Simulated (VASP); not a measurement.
# Te2Mo in VASP: single point with PBEsol+D4

Aim: the single point of Te2Mo with PBEsol+D4.

Everything below comes from runs of VASP 6.6.1. Logs are shortened: lines on timing, memory, paths and dates and some standing lists are left out, and cuts for length are marked.

## Step 1: The cell of the first run

The cell holds a slab with vacuum, 3 atoms: a = 3.462 Å, b = 3.462 Å, c = 23.220 Å, α = 90.00°, β = 90.00°, γ = 120.00°.

## Step 2: Single point, PBEsol+D4

The input, INCAR:

```
SYSTEM = Te2Mo
ALGO     = Normal         ! electronic algorithm
DIPOL    = 0.5 0.5 0.405
EDIFF    = 1E-6           ! SCF threshold, eV
ENCUT    = 400            ! plane-wave cutoff, eV
GGA      = PS             ! functional
GGA_COMPAT= .False.      
IDIPOL   = 3            
ISIF     = 2              ! what is computed and relaxed
ISMEAR   = 0              ! smearing method
IVDW     = 13             ! dispersion correction
LASPH    = .True.         ! aspherical terms in the spheres
LCHARG   = .False.        ! write CHGCAR
LDIPOL   = .True.       
LREAL    = .False.        ! projectors in reciprocal space
LWAVE    = .False.        ! write WAVECAR
NBANDS   = 20             ! bands
NELM     = 120            ! most SCF steps
NELMDL   = -8           
PREC     = Accurate       ! precision mode
SIGMA    = 0.04           ! smearing width, eV
```

The input, KPOINTS:

```
k-points
0
Gamma
  12 12 1
  0 0 0
```

The input, POSCAR:

```
Te2Mo
1.0
    3.4622449079      0.0000000000      0.0000000000
   -1.7311224540      2.9983920444      0.0000000000
    0.0000000000      0.0000000000     23.2200000000
Te Mo
2 1
Direct
    0.6666666667      0.3333333333      0.3265521883
    0.6666666667      0.3333333333      0.4826513288
    0.3333333333      0.6666666667      0.4043908951
```

Potentials or basis: VASP PAW PBE potentials, release 64 (Te, Mo_sv).

Command:

```console
$ cat potpaw_PBE.64/Te/POTCAR potpaw_PBE.64/Mo_sv/POTCAR > POTCAR
$ mpirun -np 1 vasp_std > vasp.out
```

OUTCAR:

```text
SYSTEM = Te2Mo
   EDIFF = 1E-6
   ENCUT = 400
   GGA = PS
   ISIF = 2
   ISMEAR = 0
   IVDW = 13
   LASPH = .True.
   LREAL = .False.
   NELM = 120
   NELMDL = -8
   PREC = Accurate

 ion  position               nearest neighbor table
   1  0.667  0.333  0.327-   3 2.69   3 2.69   3 2.69   2 3.62
   2  0.667  0.333  0.483-   3 2.70   3 2.70   3 2.70   1 3.62
   3  0.333  0.667  0.404-   1 2.69   1 2.69   1 2.69   2 2.70   2 2.70   2 2.70

  LATTYP: Found a hexagonal cell.
 ALAT       =     3.4622449079
 C/A-ratio  =     6.7066312805

  Lattice vectors:

 A1 = (   3.4622449079,   0.0000000000,   0.0000000000)
 A2 = (  -1.7311224540,   2.9983920444,   0.0000000000)
 A3 = (   0.0000000000,   0.0000000000,  23.2200000000)

Analysis of symmetry for initial positions (statically):
=====================================================================
 Subroutine PRICEL returns:
 Original cell was already a primitive cell.

 Routine SETGRP: Setting up the symmetry group for a
 hexagonal supercell.

 Subroutine GETGRP returns: Found  6 space group operations
 (whereof  6 operations were pure point group operations)
 out of a pool of 24 trial point group operations.

The static configuration has the point symmetry C_3v.

Analysis of symmetry for dynamics (positions and initial velocities):
=====================================================================
 Subroutine PRICEL returns:
 Original cell was already a primitive cell.

 Routine SETGRP: Setting up the symmetry group for a
 hexagonal supercell.

 Subroutine GETGRP returns: Found  6 space group operations
 (whereof  6 operations were pure point group operations)
 out of a pool of 24 trial point group operations.

The dynamic configuration has the point symmetry C_3v.

 Subroutine INISYM returns: Found  6 space group operations
 (whereof  6 operations are pure point group operations),
 and found     1 'primitive' translations

----------------------------------------------------------------------------------------

                                     Primitive cell

  volume of cell :     241.0507

  direct lattice vectors                    reciprocal lattice vectors
     3.462244908  0.000000000  0.000000000     0.288829943  0.166756045  0.000000000
    -1.731122454  2.998392044  0.000000000     0.000000000  0.333512091  0.000000000
     0.000000000  0.000000000 23.220000000     0.000000000  0.000000000  0.043066322

  length of vectors
     3.462244908  3.462244908 23.220000000     0.333512091  0.333512091  0.043066322

  position of ions in fractional coordinates (direct lattice)
     0.666666667  0.333333333  0.326552188
     0.666666667  0.333333333  0.482651329
     0.333333333  0.666666667  0.404390895

  ion indices of the primitive-cell ions
   primitive index   ion index
                 1           1
                 2           2
                 3           3

----------------------------------------------------------------------------------------

 KPOINTS: k-points

Automatic generation of k-mesh.
 Grid dimensions read from file:
 generate k-points for:   12   12    1

 Generating k-lattice:

  Cartesian coordinates                     Fractional coordinates (reciprocal lattice)
     0.024069162  0.013896337  0.000000000     0.083333333  0.000000000  0.000000000
     0.000000000  0.027792674  0.000000000     0.000000000  0.083333333  0.000000000
     0.000000000  0.000000000  0.043066322     0.000000000  0.000000000  1.000000000

  Length of vectors
     0.027792674  0.027792674  0.043066322

  Shift w.r.t. Gamma in fractional coordinates (k-lattice)
     0.000000000  0.000000000  0.000000000

 Subroutine IBZKPT returns following result:
 ===========================================

 Found     19 irreducible k-points:

 Following reciprocal coordinates:
            Coordinates               Weight
  0.000000  0.000000  0.000000      1.000000
  0.083333  0.000000  0.000000      6.000000
  0.166667  0.000000  0.000000      6.000000
  0.250000  0.000000  0.000000      6.000000
  0.333333  0.000000  0.000000      6.000000
  0.416667  0.000000  0.000000      6.000000
[... 11 lines left out ...]
  0.333333  0.250000  0.000000     12.000000
  0.333333  0.333333  0.000000      2.000000
   k-points           NKPTS =     19   k-points in BZ     NKDIM =     19   number of bands    NBANDS=     20
   number of dos      NEDOS =    301   number of ions     NIONS =      3
   total plane-waves  NPLWV =  92160
   dimension x,y,z NGX =    24 NGY =   24 NGZ =  160
   dimension x,y,z NGXF=    48 NGYF=   48 NGZF=  320
   ions per type =               2   1
   NGX,Y,Z   is equivalent  to a cutoff of  11.52, 11.52, 11.46 a.u.
   NGXF,Y,Z  is equivalent  to a cutoff of  23.05, 23.05, 22.91 a.u.
 SYSTEM =  Te2Mo
   PREC   = accura    normal or accurate (medium, high low for compatibility)
   ISTART =      0    job   : 0-new  1-cont  2-samecut
   ICHARG =      2    charge: 1-file 2-atom 10-const
   ISPIN  =      1    spin polarized calculation?
   LNONCOLLINEAR =      F non collinear calculations
   LSORBIT =      F    spin-orbit coupling
   LASPH  =      T    aspherical Exc in radial PAW
   ENCUT  =  400.0 eV  29.40 Ry    5.42 a.u.   5.65  5.65 37.87*2*pi/ulx,y,z
   NELM   =    120;   NELMIN=  2; NELMDL= -8     # of ELM steps
   EDIFF  = 0.1E-05   stopping-criterion for ELM
   LREAL  =      F    real-space projection
   EDIFFG = 0.1E-04   stopping-criterion for IOM
   NSW    =      0    number of steps for IOM
   IBRION =     -1    ionic relax: 0-MD 1-quasi-New 2-CG
   NFREE  =      0    steps in history (QN), initial steepest desc. (CG)
   ISIF   =      2    stress and relaxation
   ISYM   =      2    0-nonsym 1-usesym 2-fastsym
   POTIM  = 0.5000    time-step for ionic-motion
   TEBEG  =    0.0;   TEEND  =   0.0 temperature during run
   PSTRESS=    0.0 pullay stress
   NELECT =      26.0000    total number of electrons
   NUPDOWN=      -1.0000    fix difference up-down
   EMIN   =  10.00;   EMAX   =-10.00  energy-range for DOS
   EFERMI =   0.00;   METHOD = LEGACY
   ISMEAR =     0;   SIGMA  =   0.04  broadening in eV -4-tet -1-fermi 0-gaus
   EFERMI_NEDOS =   21; number of points for ismear=-14 and -15
   IALGO  =     38    algorithm
   IMIX   =      4    mixing-type and parameters
     AMIX     =   0.40;   BMIX     =  1.00
     AMIX_MAG =   1.60;   BMIX_MAG =  1.00
  volume/ion in A,a.u.               =      80.35       542.23
  Fermi-wavevector in a.u.,A,eV,Ry     =   0.779285  1.472636  8.262622  0.607286
  Thomas-Fermi vector in A             =   1.882358
   LORBIT       =      0    0 simple, 1 ext, 2 COOP (PROOUT), +10 PAW based schemes
   GGA     = PS    functional components
   LHFCALC =     F    Hartree Fock is set to
   AEXX    =    0.0000 exact exchange contribution
   IVDW    =    13    specifies the selected vdW correction
   LEPSILON=     F    determine dielectric tensor
   LRPA    =     F    only Hartree local field effects (RPA)
 non-spin polarized calculation
 Gauss-broadening in eV      SIGMA  =   0.04
  energy-cutoff  :      400.00
  volume of cell :      241.05
 maximum number of plane-waves:      4411
 NGX is ok and might be reduce to    24
   NGX = 11   NGY = 11   NGZ = 75

 dipolmoment           0.000000      0.000000      0.000003 electrons x Angstroem

 number of electron      26.0000007 magnetization

 dipolmoment           0.000000      0.000000     -0.000785 electrons x Angstroem

 Free energy of the ion-electron system (eV)
  ---------------------------------------------------
  ext. energy  EPLUGINS =         0.00000000
  ---------------------------------------------------
  free energy    TOTEN  =       -19.60767832 eV

  energy without entropy =      -19.60767832  energy(sigma->0) =      -19.60767832

 E-fermi :  -0.6229     XC(G=0):  -3.6972

 val. band max:       -0.9402012743   @ k =   0.3333   0.3333   0.0000
 cond. band min:       0.3356327190   @ k =   0.3333   0.3333   0.0000
 fundamental gap:      1.2758339933
 Fermi energy:        -0.6228747220

 k-point     1 :       0.0000    0.0000    0.0000
  band No.  band energies     occupation
      1     -61.4447      2.00000
      2     -35.6815      2.00000
      3     -35.5000      2.00000
      4     -35.5000      2.00000
      5     -13.8186      2.00000
      6     -12.8588      2.00000
[... 12 lines left out ...]
     19       3.6173      0.00000
     20       4.2023      0.00000

 k-point     2 :       0.0833    0.0000    0.0000
  band No.  band energies     occupation
      1     -61.4438      2.00000
      2     -35.6792      2.00000
      3     -35.5106      2.00000
      4     -35.5024      2.00000
      5     -13.7142      2.00000
      6     -12.7855      2.00000
[... 12 lines left out ...]
     19       3.7401      0.00000
     20       4.3310      0.00000

 k-point     3 :       0.1667    0.0000    0.0000
  band No.  band energies     occupation
      1     -61.4416      2.00000
      2     -35.6727      2.00000
      3     -35.5395      2.00000
      4     -35.5090      2.00000
      5     -13.4098      2.00000
      6     -12.5720      2.00000
[... 12 lines left out ...]
     19       4.0954      0.00000
     20       4.6677      0.00000

 k-point     4 :       0.2500    0.0000    0.0000
  band No.  band energies     occupation
      1     -61.4384      2.00000
      2     -35.6639      2.00000
      3     -35.5786      2.00000
      4     -35.5182      2.00000
      5     -12.9358      2.00000
      6     -12.2418      2.00000
[... 12 lines left out ...]
     19       4.6501      0.00000
     20       5.1998      0.00000

 k-point     5 :       0.3333    0.0000    0.0000
  band No.  band energies     occupation
      1     -61.4353      2.00000
      2     -35.6551      2.00000
      3     -35.6174      2.00000
      4     -35.5273      2.00000
      5     -12.3591      2.00000
      6     -11.8479      2.00000
[... 12 lines left out ...]
     19       5.0149      0.00000
     20       5.1556      0.00000

 k-point     6 :       0.4167    0.0000    0.0000
  band No.  band energies     occupation
      1     -61.4331      2.00000
      2     -35.6487      2.00000
      3     -35.6457      2.00000
      4     -35.5340      2.00000
      5     -11.8227      2.00000
      6     -11.4969      2.00000
[... 12 lines left out ...]
     19       5.0277      0.00000
     20       5.4402      0.00000

 k-point     7 :       0.5000    0.0000    0.0000
  band No.  band energies     occupation
      1     -61.4322      2.00000
      2     -35.6561      2.00000
      3     -35.6463      2.00000
      4     -35.5364      2.00000
      5     -11.5847      2.00000
      6     -11.3487      2.00000
[... 12 lines left out ...]
     19       5.0308      0.00000
     20       5.7604      0.00000
[... 162 lines left out ...]
 k-point    15 :       0.3333    0.1667    0.0000
  band No.  band energies     occupation
      1     -61.4322      2.00000
      2     -35.6462      2.00000
      3     -35.6365      2.00000
      4     -35.5562      2.00000
      5     -11.6446      2.00000
      6     -11.3656      2.00000
[... 12 lines left out ...]
     19       5.9446      0.00000
     20       6.0097      0.00000

 k-point    16 :       0.4167    0.1667    0.0000
  band No.  band energies     occupation
      1     -61.4315      2.00000
      2     -35.6442      2.00000
      3     -35.6434      2.00000
      4     -35.5604      2.00000
      5     -11.4341      2.00000
      6     -11.2308      2.00000
[... 12 lines left out ...]
     19       5.9878      0.00000
     20       6.2072      0.00000

 k-point    17 :       0.2500    0.2500    0.0000
  band No.  band energies     occupation
      1     -61.4322      2.00000
      2     -35.6462      2.00000
      3     -35.6273      2.00000
      4     -35.5656      2.00000
      5     -11.6637      2.00000
      6     -11.3711      2.00000
[... 12 lines left out ...]
     19       5.5402      0.00000
     20       6.0592      0.00000

 k-point    18 :       0.3333    0.2500    0.0000
  band No.  band energies     occupation
      1     -61.4311      2.00000
      2     -35.6430      2.00000
      3     -35.6295      2.00000
      4     -35.5810      2.00000
      5     -11.3471      2.00000
      6     -11.1600      2.00000
[... 12 lines left out ...]
     19       5.1019      0.00000
     20       6.2110      0.00000

 k-point    19 :       0.3333    0.3333    0.0000
  band No.  band energies     occupation
      1     -61.4307      2.00000
      2     -35.6418      2.00000
      3     -35.6182      2.00000
      4     -35.5987      2.00000
      5     -11.2332      2.00000
      6     -11.0796      2.00000
[... 12 lines left out ...]
     19       4.2794      0.00000
     20       6.4021      0.00000

------------------------ aborting loop because EDIFF is reached ----------------------------------------

 vacuum level on the upper side and lower side of the slab       (xc-potential included)        -0.014        -0.001

  DFT-D4 for vdW energy calculation

  Edisp (eV):   -0.68778

  FORCE on cell =-STRESS in cart. coord.  units (eV):
  Direction    XX          YY          ZZ          XY          YZ          ZX
  --------------------------------------------------------------------------------------
  -------------------------------------------------------------------------------------
  Total      -0.07491    -0.07491    -0.09077     0.00000     0.00000    -0.00000
  in kB      -0.49792    -0.49792    -0.60333     0.00000     0.00000    -0.00000
  external pressure =       -0.53 kB  Pullay stress =        0.00 kB

 VOLUME and BASIS-vectors are now :
 -----------------------------------------------------------------------------
  energy-cutoff  :      400.00
  volume of cell :      241.05
      direct lattice vectors                 reciprocal lattice vectors
     3.462244908  0.000000000  0.000000000     0.288829943  0.166756045  0.000000000
    -1.731122454  2.998392044  0.000000000     0.000000000  0.333512091  0.000000000
     0.000000000  0.000000000 23.220000000     0.000000000  0.000000000  0.043066322

 POSITION                                       TOTAL-FORCE (eV/Angst)
 -----------------------------------------------------------------------------------
      1.73112      0.99946      7.58254         0.000000     -0.000000     -0.057380
      1.73112      0.99946     11.20716        -0.000000      0.000000     -0.054620
     -0.00000      1.99893      9.38996        -0.000000     -0.000000      0.111999
 -----------------------------------------------------------------------------------
    total drift:                                0.000000     -0.000000      0.000442

  FREE ENERGIE OF THE ION-ELECTRON SYSTEM (eV)
  ---------------------------------------------------
  free  energy   TOTEN  =       -20.2954562688 eV

  energy  without entropy=      -20.2954562688  energy(sigma->0) =      -20.29545627

 vacuum level on the upper side and lower side of the slab         3.956         3.970
```

Wall time 1.9 min (1 thread of Intel Xeon 8481C, shared host); peak memory 0.3 GiB.

Results:

```yaml
Free_energy: -20.2955 eV
Largest_force: 0.112 eV/Å
Band_gap_on_the_k_mesh: 1.28 eV
Dispersion_energy_per_atom: -0.229 eV
```

Forces in eV/Å, atoms in the order of the input:
```
Te   0.000  0.000 -0.057
Te   0.000  0.000 -0.055
Mo   0.000  0.000  0.112
```

Caveat: the PAW data sets were made with another functional, which shifts forces and pressure a little; spin-orbit coupling is left out, which moves the levels of the heavy elements.
